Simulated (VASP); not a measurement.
# RaF2 (Fm-3m) in VASP: equation of state

Aim: energy against volume of RaF2 in PBE, for its equilibrium volume and stiffness.

All numbers are computed with VASP 6.6.1; they aren't measurements. Logs are shortened: lines on timing, memory, paths and dates and some standing lists are left out, and cuts for length are marked.

## (1) The cell of the first run

It takes space group Fm-3m (No. 225, cubic). The conventional cell has a = 6.282 Å, b = 6.282 Å, c = 6.282 Å, α = 90.00°, β = 90.00°, γ = 90.00°. Ra (site symmetry m-3m) has 8 F at 2.72 Å within 3.6 Å. Within 3.6 Å of F (site symmetry -43m) lie 4 Ra at 2.72 Å and 6 F at 3.14 Å.

## (2) Equation of state, PBE, 20.66 Å³/atom (20.66 Å³/atom)

File INCAR:

```
PREC     = Accurate       # precision mode
ENCUT    = 520            # plane-wave cutoff, eV
EDIFF    = 1E-7           # SCF threshold, eV
ISMEAR   = -1             # smearing method
SIGMA    = 0.05           # smearing width, eV
LREAL    = F              # projectors in reciprocal space
LASPH    = T              # aspherical terms in the spheres
NELM     = 60             # most SCF steps
ALGO     = Normal         # electronic algorithm
ISIF     = 2              # what is computed and relaxed
LWAVE    = F              # write WAVECAR
LCHARG   = F              # write CHGCAR
GGA      = PE             # functional
NBANDS   = 19             # bands
```

File KPOINTS:

```
regular mesh
0
Gamma
  7 7 7
```

File POSCAR:

```
RaF2
1.0
    0.0000000000      3.1409676979      3.1409676979
    3.1409676979      0.0000000000      3.1409676979
    3.1409676979      3.1409676979      0.0000000000
Ra F
1 2
Direct
    0.0000000000      0.0000000000      0.0000000000
    0.7500000000      0.7500000000      0.7500000000
    0.2500000000      0.2500000000      0.2500000000
```

Potentials or basis: VASP PAW PBE potentials, release 64 (Ra_sv, F).

Launch:

```sh
$ cat potpaw_PBE.64/Ra_sv/POTCAR potpaw_PBE.64/F/POTCAR > POTCAR
$ mpirun -np 1 vasp_std > vasp.out
```

OUTCAR:

```text
PREC = Accurate
   ENCUT = 520
   EDIFF = 1E-7
   ISMEAR = -1
   LREAL = F
   LASPH = T
   NELM = 60
   ISIF = 2
   GGA = PE

 ion  position               nearest neighbor table
   1  0.000  0.000  0.000-   2 2.72   2 2.72   2 2.72   3 2.72   3 2.72   3 2.72   2 2.72   3 2.72

   2  0.750  0.750  0.750-   1 2.72   1 2.72   1 2.72   1 2.72
   3  0.250  0.250  0.250-   1 2.72   1 2.72   1 2.72   1 2.72

  LATTYP: Found a face centered cubic cell.
 ALAT       =     6.2819353958

  Lattice vectors:

 A1 = (   0.0000000000,   3.1409676979,   3.1409676979)
 A2 = (   3.1409676979,   0.0000000000,   3.1409676979)
 A3 = (   3.1409676979,   3.1409676979,   0.0000000000)

Analysis of symmetry for initial positions (statically):
=====================================================================
 Subroutine PRICEL returns:
 Original cell was already a primitive cell.

 Routine SETGRP: Setting up the symmetry group for a
 face centered cubic supercell.

 Subroutine GETGRP returns: Found 48 space group operations
 (whereof 48 operations were pure point group operations)
 out of a pool of 48 trial point group operations.

The static configuration has the point symmetry O_h .

Analysis of symmetry for dynamics (positions and initial velocities):
=====================================================================
 Subroutine PRICEL returns:
 Original cell was already a primitive cell.

 Routine SETGRP: Setting up the symmetry group for a
 face centered cubic supercell.

 Subroutine GETGRP returns: Found 48 space group operations
 (whereof 48 operations were pure point group operations)
 out of a pool of 48 trial point group operations.

The dynamic configuration has the point symmetry O_h .

 Subroutine INISYM returns: Found 48 space group operations
 (whereof 48 operations are pure point group operations),
 and found     1 'primitive' translations

----------------------------------------------------------------------------------------

                                     Primitive cell

  volume of cell :      61.9756

  direct lattice vectors                    reciprocal lattice vectors
     0.000000000  3.140967698  3.140967698    -0.159186610  0.159186610  0.159186610
     3.140967698  0.000000000  3.140967698     0.159186610 -0.159186610  0.159186610
     3.140967698  3.140967698  0.000000000     0.159186610  0.159186610 -0.159186610

  length of vectors
     4.441999117  4.441999117  4.441999117     0.275719296  0.275719296  0.275719296

  position of ions in fractional coordinates (direct lattice)
     0.000000000  0.000000000  0.000000000
     0.750000000  0.750000000  0.750000000
     0.250000000  0.250000000  0.250000000

  ion indices of the primitive-cell ions
   primitive index   ion index
                 1           1
                 2           2
                 3           3

----------------------------------------------------------------------------------------

 KPOINTS: regular mesh

Automatic generation of k-mesh.
 Grid dimensions read from file:
 generate k-points for:    7    7    7

 Generating k-lattice:

  Cartesian coordinates                     Fractional coordinates (reciprocal lattice)
    -0.022740944  0.022740944  0.022740944     0.142857143  0.000000000  0.000000000
     0.022740944 -0.022740944  0.022740944     0.000000000  0.142857143  0.000000000
     0.022740944  0.022740944 -0.022740944     0.000000000  0.000000000  0.142857143

  Length of vectors
     0.039388471  0.039388471  0.039388471

  Shift w.r.t. Gamma in fractional coordinates (k-lattice)
     0.000000000  0.000000000  0.000000000

 Subroutine IBZKPT returns following result:
 ===========================================

 Found     20 irreducible k-points:

 Following reciprocal coordinates:
            Coordinates               Weight
  0.000000  0.000000  0.000000      1.000000
  0.142857  0.000000  0.000000      8.000000
  0.285714  0.000000  0.000000      8.000000
  0.428571  0.000000  0.000000      8.000000
  0.142857  0.142857  0.000000      6.000000
  0.285714  0.142857  0.000000     24.000000
[... 12 lines left out ...]
 -0.428571  0.428571  0.142857     24.000000
 -0.285714  0.428571  0.142857     24.000000
   k-points           NKPTS =     20   k-points in BZ     NKDIM =     20   number of bands    NBANDS=     19
   number of dos      NEDOS =    301   number of ions     NIONS =      3
   total plane-waves  NPLWV =  46656
   dimension x,y,z NGX =    36 NGY =   36 NGZ =   36
   dimension x,y,z NGXF=    72 NGYF=   72 NGZF=   72
   ions per type =               1   2
   NGX,Y,Z   is equivalent  to a cutoff of  13.47, 13.47, 13.47 a.u.
   NGXF,Y,Z  is equivalent  to a cutoff of  26.95, 26.95, 26.95 a.u.
 SYSTEM =  unknown system
   PREC   = accura    normal or accurate (medium, high low for compatibility)
   ISTART =      0    job   : 0-new  1-cont  2-samecut
   ICHARG =      2    charge: 1-file 2-atom 10-const
   ISPIN  =      1    spin polarized calculation?
   LNONCOLLINEAR =      F non collinear calculations
   LSORBIT =      F    spin-orbit coupling
   LASPH  =      T    aspherical Exc in radial PAW
   ENCUT  =  520.0 eV  38.22 Ry    6.18 a.u.   8.26  8.26  8.26*2*pi/ulx,y,z
   NELM   =     60;   NELMIN=  2; NELMDL= -5     # of ELM steps
   EDIFF  = 0.1E-06   stopping-criterion for ELM
   LREAL  =      F    real-space projection
   EDIFFG = 0.1E-05   stopping-criterion for IOM
   NSW    =      0    number of steps for IOM
   IBRION =     -1    ionic relax: 0-MD 1-quasi-New 2-CG
   NFREE  =      0    steps in history (QN), initial steepest desc. (CG)
   ISIF   =      2    stress and relaxation
   ISYM   =      2    0-nonsym 1-usesym 2-fastsym
   POTIM  = 0.5000    time-step for ionic-motion
   TEBEG  =    0.0;   TEEND  =   0.0 temperature during run
   PSTRESS=    0.0 pullay stress
   NELECT =      24.0000    total number of electrons
   NUPDOWN=      -1.0000    fix difference up-down
   EMIN   =  10.00;   EMAX   =-10.00  energy-range for DOS
   EFERMI =   0.00;   METHOD = LEGACY
   ISMEAR =    -1;   SIGMA  =   0.05  broadening in eV -4-tet -1-fermi 0-gaus
   EFERMI_NEDOS =   21; number of points for ismear=-14 and -15
   IALGO  =     38    algorithm
   IMIX   =      4    mixing-type and parameters
     AMIX     =   0.40;   BMIX     =  1.00
     AMIX_MAG =   1.60;   BMIX_MAG =  1.00
  volume/ion in A,a.u.               =      20.66       139.41
  Fermi-wavevector in a.u.,A,eV,Ry     =   1.193269  2.254952 19.373219  1.423891
  Thomas-Fermi vector in A             =   2.329288
   LORBIT       =      0    0 simple, 1 ext, 2 COOP (PROOUT), +10 PAW based schemes
   GGA     = PE    functional components
   LHFCALC =     F    Hartree Fock is set to
   AEXX    =    0.0000 exact exchange contribution
   IVDW    =     0    specifies the selected vdW correction
   LEPSILON=     F    determine dielectric tensor
   LRPA    =     F    only Hartree local field effects (RPA)
 non-spin polarized calculation
  energy-cutoff  :      520.00
  volume of cell :       61.98
 maximum number of plane-waves:      1687
 NGX is ok and might be reduce to    36
   NGX = 17   NGY = 17   NGZ = 17

 number of electron      24.0000019 magnetization

 Free energy of the ion-electron system (eV)
  ---------------------------------------------------
  ext. energy  EPLUGINS =         0.00000000
  ---------------------------------------------------
  free energy    TOTEN  =       -16.27069982 eV

  energy without entropy =      -16.27069982  energy(sigma->0) =      -16.27069982

 E-fermi :   0.4108     XC(G=0):  -8.9589

 val. band max:       -0.7747452480   @ k =   0.4286   0.2857   0.1429
 cond. band min:       5.4447370562   @ k =   0.0000   0.0000   0.0000
 fundamental gap:      6.2194823042
 Fermi energy:         0.4107994425

 k-point     1 :       0.0000    0.0000    0.0000
  band No.  band energies     occupation
      1     -25.4385      2.00000
      2     -19.8847      2.00000
      3     -19.8483      2.00000
      4      -6.9818      2.00000
      5      -6.9818      2.00000
      6      -6.9818      2.00000
[... 11 lines left out ...]
     18      11.4779      0.00000
     19      12.3740      0.00000

 k-point     2 :       0.1429    0.0000    0.0000
  band No.  band energies     occupation
      1     -25.4138      2.00000
      2     -19.9179      2.00000
      3     -19.8653      2.00000
      4      -7.0652      2.00000
      5      -7.0349      2.00000
      6      -7.0349      2.00000
[... 11 lines left out ...]
     18      11.5096      0.00000
     19      11.9336      0.00000

 k-point     3 :       0.2857    0.0000    0.0000
  band No.  band energies     occupation
      1     -25.3568      2.00000
      2     -19.9935      2.00000
      3     -19.9037      2.00000
      4      -7.2269      2.00000
      5      -7.1471      2.00000
      6      -7.1471      2.00000
[... 11 lines left out ...]
     18      11.6479      0.00000
     19      11.6505      0.00000

 k-point     4 :       0.4286    0.0000    0.0000
  band No.  band energies     occupation
      1     -25.3097      2.00000
      2     -20.0566      2.00000
      3     -19.9344      2.00000
      4      -7.3373      2.00000
      5      -7.2310      2.00000
      6      -7.2310      2.00000
[... 11 lines left out ...]
     18      11.9515      0.00000
     19      12.7232      0.00000

 k-point     5 :       0.1429    0.1429    0.0000
  band No.  band energies     occupation
      1     -25.4054      2.00000
      2     -19.9299      2.00000
      3     -19.8696      2.00000
      4      -7.1162      2.00000
      5      -7.1162      2.00000
      6      -6.9627      2.00000
[... 11 lines left out ...]
     18      11.5918      0.00000
     19      12.4373      0.00000
[... 246 lines left out ...]
      2     -20.0338      2.00000
      3     -19.9449      2.00000
      4      -7.3922      2.00000
      5      -7.3343      2.00000
      6      -7.0509      2.00000
[... 11 lines left out ...]
     18      11.9906      0.00000
     19      12.4190      0.00000

 k-point    18 :      -0.4286    0.2857    0.1429
  band No.  band energies     occupation
      1     -25.2799      2.00000
      2     -20.0540      2.00000
      3     -19.9952      2.00000
      4      -7.4980      2.00000
      5      -7.3049      2.00000
      6      -7.1829      2.00000
[... 11 lines left out ...]
     18      12.0994      0.00000
     19      12.5005      0.00000

 k-point    19 :      -0.4286    0.4286    0.1429
  band No.  band energies     occupation
      1     -25.2641      2.00000
      2     -20.0929      2.00000
      3     -19.9862      2.00000
      4      -7.5990      2.00000
      5      -7.4534      2.00000
      6      -7.0044      2.00000
[... 11 lines left out ...]
     18      12.1324      0.00000
     19      12.7756      0.00000

 k-point    20 :      -0.2857    0.4286    0.1429
  band No.  band energies     occupation
      1     -25.2600      2.00000
      2     -20.0595      2.00000
      3     -20.0283      2.00000
      4      -7.6061      2.00000
      5      -7.3269      2.00000
      6      -7.1607      2.00000
[... 11 lines left out ...]
     18      12.0455      0.00000
     19      12.9825      0.00000

------------------------ aborting loop because EDIFF is reached ----------------------------------------

  FORCE on cell =-STRESS in cart. coord.  units (eV):
  Direction    XX          YY          ZZ          XY          YZ          ZX
  --------------------------------------------------------------------------------------
  -------------------------------------------------------------------------------------
  Total        1.7093276      1.7093276      1.7093276      0.0000000      0.0000000      0.0000000
  in kB       44.1891327     44.1891327     44.1891327      0.0000000      0.0000000      0.0000000
  external PRESSURE =      44.1891327 kB  Pullay stress =       0.0000000 kB

 VOLUME and BASIS-vectors are now :
 -----------------------------------------------------------------------------
  energy-cutoff  :      520.00
  volume of cell :       61.98
      direct lattice vectors                 reciprocal lattice vectors
     0.000000000  3.140967698  3.140967698    -0.159186610  0.159186610  0.159186610
     3.140967698  0.000000000  3.140967698     0.159186610 -0.159186610  0.159186610
     3.140967698  3.140967698  0.000000000     0.159186610  0.159186610 -0.159186610

 POSITION                                       TOTAL-FORCE (eV/Angst)
 -----------------------------------------------------------------------------------
      0.00000      0.00000      0.00000        -0.000000      0.000000     -0.000000
      4.71145      4.71145      4.71145         0.000000      0.000000      0.000000
      1.57048      1.57048      1.57048        -0.000000     -0.000000     -0.000000
 -----------------------------------------------------------------------------------
    total drift:                                0.000000      0.000000      0.000000

  FREE ENERGIE OF THE ION-ELECTRON SYSTEM (eV)
  ---------------------------------------------------
  free  energy   TOTEN  =       -16.2706998207 eV

  energy  without entropy=      -16.2706998206  energy(sigma->0) =      -16.27069982
```

Run time: 36 s. Hardware: 1 thread of Intel Xeon Platinum 8488C (Sapphire Rapids), shared host; peak memory 0.21 GiB.

Results:

- Free energy: -16.2707 eV
- Pressure: 4.4 GPa
- Band gap on the k mesh: 6.22 eV (least direct gap 6.41 eV)

Caveat: the cell stands under pressure; spin-orbit coupling is left out, which moves the levels of the heavy elements; an odd mesh through Γ misses points on the zone boundary, where band edges can lie.

## (3) Equation of state, PBE, 21.09 Å³/atom (21.09 Å³/atom)

File INCAR:

```
  PREC = Accurate
  ENCUT = 520
  EDIFF = 1E-7
  ISMEAR = -1
  SIGMA = 0.05
  LREAL = F
  LASPH = T
  NELM = 100
  ALGO = Normal
  ISIF = 2
  LWAVE = F
  LCHARG = F
  GGA = PE
  NBANDS = 19
```

File KPOINTS:

```
Automatic mesh
0
Gamma
  7 7 7
```

File POSCAR:

```
RaF2
1.0
    0.0000000000      3.1626302286      3.1626302286
    3.1626302286      0.0000000000      3.1626302286
    3.1626302286      3.1626302286      0.0000000000
Ra F
1 2
Direct
    0.0000000000      0.0000000000      0.0000000000
    0.7500000000      0.7500000000      0.7500000000
    0.2500000000      0.2500000000      0.2500000000
```

Potentials or basis: VASP PAW PBE potentials, release 64 (Ra_sv, F).

Launch:

```sh
$ cat potpaw_PBE.64/Ra_sv/POTCAR potpaw_PBE.64/F/POTCAR > POTCAR
$ mpirun -np 1 vasp_std > vasp.out
```

Run time: 37 s. Hardware: 1 thread of Intel Xeon Platinum 8488C (Sapphire Rapids), shared host; peak memory 0.22 GiB.

The run converged. Its results:

| Property | Result |
| --- | --- |
| Free energy | -16.3024 eV |
| Pressure | 3.0 GPa |
| Band gap on the k mesh | 6.15 eV (least direct gap 6.31 eV) |

Caveat: the cell stands under pressure; spin-orbit coupling is left out, which moves the levels of the heavy elements; an odd mesh through Γ misses points on the zone boundary, where band edges can lie.

## (4) Equation of state, PBE, 21.95 Å³/atom (21.95 Å³/atom)

File INCAR:

```
SYSTEM = RaF2
ALGO = Normal
EDIFF = 1E-7
ENCUT = 520
GGA = PE
ISIF = 2
ISMEAR = -1
LASPH = .TRUE.
LCHARG = .FALSE.
LREAL = .FALSE.
LWAVE = .FALSE.
NBANDS = 19
NELM = 80
PREC = Accurate
SIGMA = 0.05
```

File KPOINTS:

```
k-points
0
G
  7 7 7
  0 0 0
```

File POSCAR:

```
RaF2
1.0
    0.0000000000      3.2050867072      3.2050867072
    3.2050867072      0.0000000000      3.2050867072
    3.2050867072      3.2050867072      0.0000000000
Ra F
1 2
Direct
    0.0000000000      0.0000000000      0.0000000000
    0.7500000000      0.7500000000      0.7500000000
    0.2500000000      0.2500000000      0.2500000000
```

Launch:

```sh
$ cat potpaw_PBE.64/Ra_sv/POTCAR potpaw_PBE.64/F/POTCAR > POTCAR
$ mpirun -np 1 vasp_std > vasp.out
```

It took 40 s on 1 thread of Intel Xeon Platinum 8488C (Sapphire Rapids), shared host; peak memory 0.22 GiB.

Results (log left out):

```yaml
Free_energy: -16.3350 eV
Pressure: 0.7 GPa
Band_gap_on_the_k_mesh: 6.00 eV (least direct gap 6.13 eV)
```

Caveat: spin-orbit coupling is left out, which moves the levels of the heavy elements; an odd mesh through Γ misses points on the zone boundary, where band edges can lie.

## (5) Equation of state, PBE, 22.38 Å³/atom (22.38 Å³/atom)

File INCAR:

```
SYSTEM = RaF2
  PREC = Accurate
  ENCUT = 520
  EDIFF = 1E-7
  ISMEAR = -1
  SIGMA = 0.05
  LREAL = .False.
  LASPH = .True.
  NELM = 100
  ALGO = Normal
  ISIF = 2
  LWAVE = .False.
  LCHARG = .False.
  GGA = PE
  NBANDS = 19
```

File KPOINTS:

```
Automatic mesh
0
Gamma
  7 7 7
  0 0 0
```

File POSCAR:

```
RaF2
1.0
    0.0000000000      3.2258995418      3.2258995418
    3.2258995418      0.0000000000      3.2258995418
    3.2258995418      3.2258995418      0.0000000000
Ra F
1 2
Direct
    0.0000000000      0.0000000000      0.0000000000
    0.7500000000      0.7500000000      0.7500000000
    0.2500000000      0.2500000000      0.2500000000
```

Launch:

```sh
$ cat potpaw_PBE.64/Ra_sv/POTCAR potpaw_PBE.64/F/POTCAR > POTCAR
$ mpirun -np 1 vasp_std > vasp.out
```

Wall time 46 s (1 thread of Intel Xeon Platinum 8488C (Sapphire Rapids), shared host); peak memory 0.22 GiB.

It converged, with:

* Free energy: -16.3382 eV
* Pressure: -0.3 GPa
* Band gap on the k mesh: 5.93 eV (least direct gap 6.05 eV)

Caveat: spin-orbit coupling is left out, which moves the levels of the heavy elements; an odd mesh through Γ misses points on the zone boundary, where band edges can lie.

## (6) Equation of state, PBE, 22.81 Å³/atom (22.81 Å³/atom)

File INCAR:

```
SYSTEM = RaF2
PREC = Accurate
ENCUT = 520
EDIFF = 1E-7
ISMEAR = -1
SIGMA = 0.05
LREAL = .False.
LASPH = .True.
NELM = 100
ALGO = Normal
ISIF = 2
LWAVE = .False.
LCHARG = .False.
GGA = PE
NBANDS = 19
```

File KPOINTS:

```
regular mesh
0
Gamma
  7 7 7
  0 0 0
```

File POSCAR:

```
RaF2
1.0
    0.0000000000      3.2464472266      3.2464472266
    3.2464472266      0.0000000000      3.2464472266
    3.2464472266      3.2464472266      0.0000000000
Ra F
1 2
Direct
    0.0000000000      0.0000000000      0.0000000000
    0.7500000000      0.7500000000      0.7500000000
    0.2500000000      0.2500000000      0.2500000000
```

Potentials or basis: VASP PAW PBE potentials, release 64 (Ra_sv, F).

Launch:

```sh
$ cat potpaw_PBE.64/Ra_sv/POTCAR potpaw_PBE.64/F/POTCAR > POTCAR
$ mpirun -np 1 vasp_std > vasp.out
```

Run time: 37 s. Hardware: 1 thread of Intel Xeon Platinum 8488C (Sapphire Rapids), shared host; peak memory 0.22 GiB.

The run converged. Its results:

| Item | Value |
| --- | --- |
| Free energy | -16.3339 eV |
| Pressure | -1.2 GPa |
| Band gap on the k mesh | 5.86 eV (least direct gap 5.96 eV) |

Caveat: spin-orbit coupling is left out, which moves the levels of the heavy elements; an odd mesh through Γ misses points on the zone boundary, where band edges can lie.

## (7) Equation of state, PBE

This run uses another cell than the first one, of 21.52 Å³/atom.

Potentials or basis: VASP PAW PBE potentials, release 64 (Ra_sv, F).

No new run: the results of the series are fitted here.

Results:

```yaml
Equilibrium_volume: 22.34 Å³/atom
Bulk_modulus: 49 GPa
Pressure_derivative_of_the_bulk_modulus: "5.1 (rough: it moves with the points fitted)"
```

Energy against volume, from the lowest point:
| volume (Å³/atom) | energy (meV/atom) |
| --- | --- |
| 20.659 | 22.49 |
| 21.089 | 11.94 |
| 21.519 | 4.89 |
| 21.950 | 1.06 |
| 22.380 | 0.00 |
| 22.810 | 1.43 |

Caveat: spin-orbit coupling is left out, which moves the levels of the heavy elements. PBE usually gives volumes a little too large and moduli too small.
